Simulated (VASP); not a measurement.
Runs of VASP 6.6.1 on SnH2. Symmetry: Fm-3m, No. 225, cubic system. Conventional cell: a = 5.309 Å, b = 5.309 Å, c = 5.309 Å, α = 90.00°, β = 90.00°, γ = 90.00°. Sn (site symmetry m-3m) has 8 H at 2.30 Å within 3.0 Å. Within 3.0 Å of H (site symmetry -43m) lie 4 Sn at 2.30 Å and 6 H at 2.65 Å. 

```csv
level,k mesh,cutoff (eV),smearing,grid for exact exchange (PRECFOCK),share of exact exchange,gap on the mesh (eV),pressure (GPa)
PBE,6 × 6 × 6,500,methfessel-paxton 0.2 eV,-,-,none,(a)
PBE,4 × 4 × 4,500,fermi-dirac 0.02 eV,-,-,none,-0.3
r2SCAN50,4 × 4 × 4,440,fermi-dirac 0.02 eV,Normal,0.5,none,-3.5
PBE,6 × 6 × 6,500,gaussian 0.5 eV,-,-,none,1.7
```

Alike in all rows: task single point; potentials or basis VASP PAW PBE potentials, release 64 (Sn_d, H); no spin polarisation; cell as given.

Question: Estimate the missing entries.

Answer: (a) 1.5.

Caveats: some runs use coarse meshes; the structure was generated, so it needn't be the stable form of SnH2; spin-orbit coupling is left out, which moves the levels of the heavy elements; the PAW data sets were made with another functional, which shifts forces and pressure a little (at least some runs); so wide a smearing shifts energies and pressures (at least some runs).

A k mesh can miss the band edges, and the runs leave out spin-orbit coupling on Sn.

A gap of «none» marks levels without a gap at the run's occupations.

Wall times with 3 atoms in the input: PBE single point (3 runs), 6.7 to 9.8 s each; r2SCAN50 single point, 5 min. They ran on one MPI rank of Intel Xeon 8481C. Launch command: `mpirun -np 1 vasp_std > vasp.out`. This isn't a like-for-like benchmark. The hosts were shared, so the times are rough.
